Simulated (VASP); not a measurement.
# AlH2 (P6/mmm) in VASP: single point with PBE

Aim: the single point of AlH2 with PBE.

Program: VASP 6.6.1. These are calculated values, not measurements. Logs are shortened: lines on timing, memory, paths and dates and some standing lists are left out, and cuts for length are marked.

## 1. The cell of the first run

Symmetry: P6/mmm, No. 191, hexagonal system. The conventional cell has a = 3.326 Å, b = 3.326 Å, c = 2.715 Å, α = 90.00°, β = 90.00°, γ = 120.00°. Al (site symmetry 6/mmm) has 6 H at 1.92 Å within 2.5 Å. H (site symmetry -6m2) has 3 H at 1.92 Å and 3 Al at 1.92 Å within 2.5 Å.

## 2. Single point, PBE

POSCAR

```
AlH2
1.0
    3.3261647846      0.0000000000      0.0000000000
   -1.6630823923      2.8805432007      0.0000000000
    0.0000000000      0.0000000000      2.7149239131
Al H
1 2
Direct
    0.0000000000      0.0000000000      0.0000000000
    0.3333333333      0.6666666667      0.0000000000
    0.6666666667      0.3333333333      0.0000000000
```

INCAR.step1

```
SYSTEM = AlH2
PREC = Accurate
ENCUT = 520
EDIFF = 1E-6
ISMEAR = 0
SIGMA = 0.1
LREAL = .False.
LASPH = .True.
NELM = 80
ALGO = Normal
ISIF = 2
LWAVE = .False.
LCHARG = .True.
GGA = PE
NBANDS = 10
```

KPOINTS.step1

```
regular mesh
0
Gamma
  18 18 16
  0 0 0
```

INCAR.step2

```
SYSTEM = AlH2
PREC = Accurate
ENCUT = 520
EDIFF = 1E-6
ISMEAR = -5
SIGMA = 0.1
LREAL = .False.
LASPH = .True.
NELM = 80
ALGO = Normal
ISIF = 2
LWAVE = .False.
LCHARG = .False.
GGA = PE
LORBIT = 11
NEDOS = 1001
ICHARG = 11
```

KPOINTS.step2

```
regular mesh
0
Gamma
  27 27 24
  0 0 0
```

Potentials or basis: VASP PAW PBE potentials, release 64 (Al, H).

The run is started by

```sh
> cat potpaw_PBE.64/Al/POTCAR potpaw_PBE.64/H/POTCAR > POTCAR
> cp INCAR.step1 INCAR
> cp KPOINTS.step1 KPOINTS
> mpirun -np 1 vasp_std > vasp.out
> cp INCAR.step2 INCAR
> cp KPOINTS.step2 KPOINTS
> mpirun -np 1 vasp_std > vasp.out
```

OUTCAR:

```text
SYSTEM = AlH2
   PREC = Accurate
   ENCUT = 520
   EDIFF = 1E-6
   ISMEAR = -5
   LREAL = .False.
   LASPH = .True.
   NELM = 80
   ISIF = 2
   GGA = PE
   LORBIT = 11
   ICHARG = 11

 ion  position               nearest neighbor table
   1  0.000  0.000  0.000-   2 1.92   3 1.92   3 1.92   2 1.92   3 1.92   2 1.92
   2  0.333  0.667  0.000-   1 1.92   1 1.92   1 1.92
   3  0.667  0.333  0.000-   1 1.92   1 1.92   1 1.92

  LATTYP: Found a hexagonal cell.
 ALAT       =     3.3261647846
 C/A-ratio  =     0.8162325347

  Lattice vectors:

 A1 = (   3.3261647846,   0.0000000000,   0.0000000000)
 A2 = (  -1.6630823923,   2.8805432007,   0.0000000000)
 A3 = (   0.0000000000,   0.0000000000,   2.7149239131)

Analysis of symmetry for initial positions (statically):
=====================================================================
 Subroutine PRICEL returns:
 Original cell was already a primitive cell.

 Routine SETGRP: Setting up the symmetry group for a
 hexagonal supercell.

 Subroutine GETGRP returns: Found 24 space group operations
 (whereof 24 operations were pure point group operations)
 out of a pool of 24 trial point group operations.

The static configuration has the point symmetry D_6h.

Analysis of symmetry for dynamics (positions and initial velocities):
=====================================================================
 Subroutine PRICEL returns:
 Original cell was already a primitive cell.

 Routine SETGRP: Setting up the symmetry group for a
 hexagonal supercell.

 Subroutine GETGRP returns: Found 24 space group operations
 (whereof 24 operations were pure point group operations)
 out of a pool of 24 trial point group operations.

The dynamic configuration has the point symmetry D_6h.

 Subroutine INISYM returns: Found 24 space group operations
 (whereof 24 operations are pure point group operations),
 and found     1 'primitive' translations

----------------------------------------------------------------------------------------

                                     Primitive cell

  volume of cell :      26.0121

  direct lattice vectors                    reciprocal lattice vectors
     3.326164785  0.000000000  0.000000000     0.300646560  0.173578372  0.000000000
    -1.663082392  2.880543201  0.000000000     0.000000000  0.347156745  0.000000000
     0.000000000  0.000000000  2.714923913     0.000000000  0.000000000  0.368334448

  length of vectors
     3.326164785  3.326164785  2.714923913     0.347156745  0.347156745  0.368334448

  position of ions in fractional coordinates (direct lattice)
     0.000000000  0.000000000  0.000000000
     0.333333333  0.666666667  0.000000000
     0.666666667  0.333333333  0.000000000

  ion indices of the primitive-cell ions
   primitive index   ion index
                 1           1
                 2           2
                 3           3

----------------------------------------------------------------------------------------

 KPOINTS: regular mesh

Automatic generation of k-mesh.
 Grid dimensions read from file:
 generate k-points for:   27   27   24

 Generating k-lattice:

  Cartesian coordinates                     Fractional coordinates (reciprocal lattice)
     0.011135058  0.006428829  0.000000000     0.037037037  0.000000000  0.000000000
     0.000000000  0.012857657  0.000000000     0.000000000  0.037037037  0.000000000
     0.000000000  0.000000000  0.015347269     0.000000000  0.000000000  0.041666667

  Length of vectors
     0.012857657  0.012857657  0.015347269

  Shift w.r.t. Gamma in fractional coordinates (k-lattice)
     0.000000000  0.000000000  0.000000000

 TETIRR: Found  17736 inequivalent tetrahedra from   104976

 Subroutine IBZKPT returns following result:
 ===========================================

 Found    975 irreducible k-points:

 Following reciprocal coordinates:
            Coordinates               Weight
  0.000000  0.000000  0.000000      1.000000
  0.037037 -0.000000  0.000000      6.000000
  0.074074 -0.000000  0.000000      6.000000
  0.111111 -0.000000  0.000000      6.000000
  0.148148  0.000000  0.000000      6.000000
  0.185185 -0.000000  0.000000      6.000000
[... 16 lines left out ...]
  0.333333  0.037037  0.000000     12.000000
  0.370370  0.037037  0.000000     12.000000
 [... further k-points ...]
   k-points           NKPTS =    975   k-points in BZ     NKDIM =    975   number of bands    NBANDS=      6
   number of dos      NEDOS =   1001   number of ions     NIONS =      3
   total plane-waves  NPLWV =  15680
   dimension x,y,z NGX =    28 NGY =   28 NGZ =   20
   dimension x,y,z NGXF=    56 NGYF=   56 NGZF=   40
   ions per type =               1   2
   NGX,Y,Z   is equivalent  to a cutoff of  13.99, 13.99, 12.25 a.u.
   NGXF,Y,Z  is equivalent  to a cutoff of  27.99, 27.99, 24.49 a.u.
 SYSTEM =  AlH2
   PREC   = accura    normal or accurate (medium, high low for compatibility)
   ISTART =      0    job   : 0-new  1-cont  2-samecut
   ICHARG =     11    charge: 1-file 2-atom 10-const
   ISPIN  =      1    spin polarized calculation?
   LNONCOLLINEAR =      F non collinear calculations
   LSORBIT =      F    spin-orbit coupling
   LASPH  =      T    aspherical Exc in radial PAW
   ENCUT  =  520.0 eV  38.22 Ry    6.18 a.u.   6.18  6.18  5.05*2*pi/ulx,y,z
   NELM   =     80;   NELMIN=  2; NELMDL=  0     # of ELM steps
   EDIFF  = 0.1E-05   stopping-criterion for ELM
   LREAL  =      F    real-space projection
   EDIFFG = 0.1E-04   stopping-criterion for IOM
   NSW    =      0    number of steps for IOM
   IBRION =     -1    ionic relax: 0-MD 1-quasi-New 2-CG
   NFREE  =      0    steps in history (QN), initial steepest desc. (CG)
   ISIF   =      2    stress and relaxation
   ISYM   =      2    0-nonsym 1-usesym 2-fastsym
   POTIM  = 0.5000    time-step for ionic-motion
   TEBEG  =    0.0;   TEEND  =   0.0 temperature during run
   PSTRESS=    0.0 pullay stress
   NELECT =       5.0000    total number of electrons
   NUPDOWN=      -1.0000    fix difference up-down
   EMIN   =  10.00;   EMAX   =-10.00  energy-range for DOS
   EFERMI =   0.00;   METHOD = LEGACY
   ISMEAR =    -5;   SIGMA  =   0.10  broadening in eV -4-tet -1-fermi 0-gaus
   EFERMI_NEDOS =   21; number of points for ismear=-14 and -15
   IALGO  =     38    algorithm
   IMIX   =      4    mixing-type and parameters
     AMIX     =   0.40;   BMIX     =  1.00
     AMIX_MAG =   1.60;   BMIX_MAG =  1.00
  volume/ion in A,a.u.               =       8.67        58.51
  Fermi-wavevector in a.u.,A,eV,Ry     =   0.944799  1.785412 12.145182  0.892646
  Thomas-Fermi vector in A             =   2.072639
   LORBIT       =     11    0 simple, 1 ext, 2 COOP (PROOUT), +10 PAW based schemes
   GGA     = PE    functional components
   LHFCALC =     F    Hartree Fock is set to
   AEXX    =    0.0000 exact exchange contribution
   IVDW    =     0    specifies the selected vdW correction
   LEPSILON=     F    determine dielectric tensor
   LRPA    =     F    only Hartree local field effects (RPA)
 non-spin polarized calculation
 Fermi weights with tetrahedron method with Bloechl corrections
  energy-cutoff  :      520.00
  volume of cell :       26.01
 maximum number of plane-waves:       724
 NGX is ok and might be reduce to    28

 number of electron       4.9999999 magnetization

 Free energy of the ion-electron system (eV)
  ---------------------------------------------------
  ext. energy  EPLUGINS =         0.00000000
  ---------------------------------------------------
  free energy    TOTEN  =        -9.01511555 eV

  energy without entropy =       -9.01511555  energy(sigma->0) =       -9.01511555

 E-fermi :   4.4270     XC(G=0):  -9.6410

 val. band max:        4.4659529991   @ k =   0.1111   0.1111   0.2083
 cond. band min:       4.3539485243   @ k =   0.1481   0.1111   0.2917
 fundamental gap:     -0.1120044748
 Fermi energy:         4.4269570720

 k-point     1 :       0.0000    0.0000    0.0000
  band No.  band energies     occupation
      1      -6.8002      2.00000
      2       6.3133      0.00000
      3       8.1164      0.00000
      4      10.8609      0.00000
      5      10.8609      0.00000
      6      12.2820      0.00000

 k-point     2 :       0.0370   -0.0000    0.0000
  band No.  band energies     occupation
      1      -6.7765      2.00000
      2       6.1980      0.00000
      3       7.9833      0.00000
      4      10.6625      0.00000
      5      10.7911      0.00000
      6      12.5249      0.00000

 k-point     3 :       0.0741   -0.0000    0.0000
  band No.  band energies     occupation
      1      -6.7054      2.00000
      2       5.8650      0.00000
      3       7.6267      0.00000
      4      10.2627      0.00000
      5      10.8149      0.00000
      6      13.0576      0.00000

 k-point     4 :       0.1111   -0.0000    0.0000
  band No.  band energies     occupation
      1      -6.5871      2.00000
      2       5.3438      0.00000
      3       7.1712      0.00000
      4       9.8316      0.00000
      5      11.0413      0.00000
      6      13.7102      0.00000

 k-point     5 :       0.1481    0.0000    0.0000
  band No.  band energies     occupation
      1      -6.4217      2.00000
      2       4.6764      0.20658
      3       6.7259      0.00000
      4       9.4178      0.00000
      5      11.4106      0.00000
      6      14.4457      0.00000

 k-point     6 :       0.1852   -0.0000    0.0000
  band No.  band energies     occupation
      1      -6.2096      2.00000
      2       3.9167      2.10924
      3       6.3299      0.00000
      4       9.0365      0.00000
      5      11.8675      0.00000
      6      14.6576      0.00000

 k-point     7 :       0.2222    0.0000    0.0000
  band No.  band energies     occupation
      1      -5.9515      2.00000
      2       3.1135      2.00000
      3       5.9851      0.00000
      4       8.6932      0.00000
      5      12.3808      0.00000
      6      14.8885      0.00000

 k-point     8 :       0.2593   -0.0000    0.0000
  band No.  band energies     occupation
      1      -5.6479      2.00000
      2       2.2998      2.00000
      3       5.6868      0.00000
      4       8.3908      0.00000
      5      12.9345      0.00000
      6      15.1602      0.00000
[... 91 lines left out ...]
 k-point    19 :       0.1852    0.0370    0.0000
  band No.  band energies     occupation
      1      -6.0687      2.00000
      2       3.5097      2.00000
      3       5.9574      0.00000
      4       9.0841      0.00000
      5      12.0020      0.00000
      6      14.7836      0.00000

 k-point    20 :       0.2222    0.0370    0.0000
  band No.  band energies     occupation
      1      -5.7878      2.00000
      2       2.7067      2.00000
      3       5.6204      0.00000
      4       8.7744      0.00000
      5      12.5537      0.00000
      6      15.0349      0.00000

 k-point    21 :       0.2593    0.0370    0.0000
  band No.  band energies     occupation
      1      -5.4620      2.00000
      2       1.9015      2.00000
      3       5.3329      0.00000
      4       8.5027      0.00000
      5      13.1397      0.00000
      6      15.3266      0.00000

 k-point    22 :       0.2963    0.0370    0.0000
  band No.  band energies     occupation
      1      -5.0926      2.00000
      2       1.1113      2.00000
      3       5.0913      0.00000
      4       8.2709      0.00000
      5      13.7532      0.00000
      6      15.6573      0.00000

 k-point    23 :       0.3333    0.0370    0.0000
  band No.  band energies     occupation
      1      -4.6819      2.00000
      2       0.3479      2.00000
      3       4.8942     -0.11733
      4       8.0802      0.00000
      5      14.3904      0.00000
      6      16.0245      0.00000

 k-point    24 :       0.3704    0.0370    0.0000
  band No.  band energies     occupation
      1      -4.2345      2.00000
      2      -0.3781      2.00000
      3       4.7409     -0.00299
      4       7.9314      0.00000
      5      15.0475      0.00000
      6      16.4229      0.00000

 [... further k-points ...]
[... 5 lines left out ...]
  --------------------------------------------------------------------------------------
  -------------------------------------------------------------------------------------
  Total       -0.0664888     -0.0664888     -0.0240545      0.0000000      0.0000000      0.0000000
  in kB       -4.0952789     -4.0952789     -1.4816011      0.0000000      0.0000000      0.0000000
  external PRESSURE =      -3.2240530 kB  Pullay stress =       0.0000000 kB

 VOLUME and BASIS-vectors are now :
 -----------------------------------------------------------------------------
  energy-cutoff  :      520.00
  volume of cell :       26.01
      direct lattice vectors                 reciprocal lattice vectors
     3.326164785  0.000000000  0.000000000     0.300646560  0.173578372  0.000000000
    -1.663082392  2.880543201  0.000000000     0.000000000  0.347156745  0.000000000
     0.000000000  0.000000000  2.714923913     0.000000000  0.000000000  0.368334448

 POSITION                                       TOTAL-FORCE (eV/Angst)
 -----------------------------------------------------------------------------------
      0.00000      0.00000      0.00000         0.000000      0.000000      0.000000
     -0.00000      1.92036      0.00000         0.000000      0.000000      0.000000
      1.66308      0.96018      0.00000        -0.000000      0.000000      0.000000
 -----------------------------------------------------------------------------------
    total drift:                                0.000000     -0.000000     -0.000000

  FREE ENERGIE OF THE ION-ELECTRON SYSTEM (eV)
  ---------------------------------------------------
  free  energy   TOTEN  =        -9.0151155457 eV

  energy  without entropy=       -9.0151155457  energy(sigma->0) =       -9.01511555

 total charge

# of ion       s       p       d       tot
------------------------------------------
    1        0.408   0.337   0.000   0.745
    2        0.509   0.014   0.000   0.524
    3        0.509   0.014   0.000   0.524
--------------------------------------------------
tot          1.426   0.366   0.000   1.792
```

It took 80 s on 1 thread of Intel Xeon Platinum 8488C (Sapphire Rapids), shared host; peak memory 0.3 GiB.

What came out:

```
Valence electrons inside the program's atomic spheres : Al 0.74; H 0.52
```

Levels at points of the mesh, in eV from the Fermi level:
```
           k point  band 1  band 2  band 3  band 4  band 5  band 6
(0.00, 0.00, 0.00)  -11.23    1.89    3.69    6.43    6.43    7.86
(0.00, 0.00, 0.50)   -8.63   -3.17    2.98    9.64    9.64   10.42
```

Caveat: an odd number of electrons without spin polarisation forces a metal; a magnetic or distorted state may lie lower.
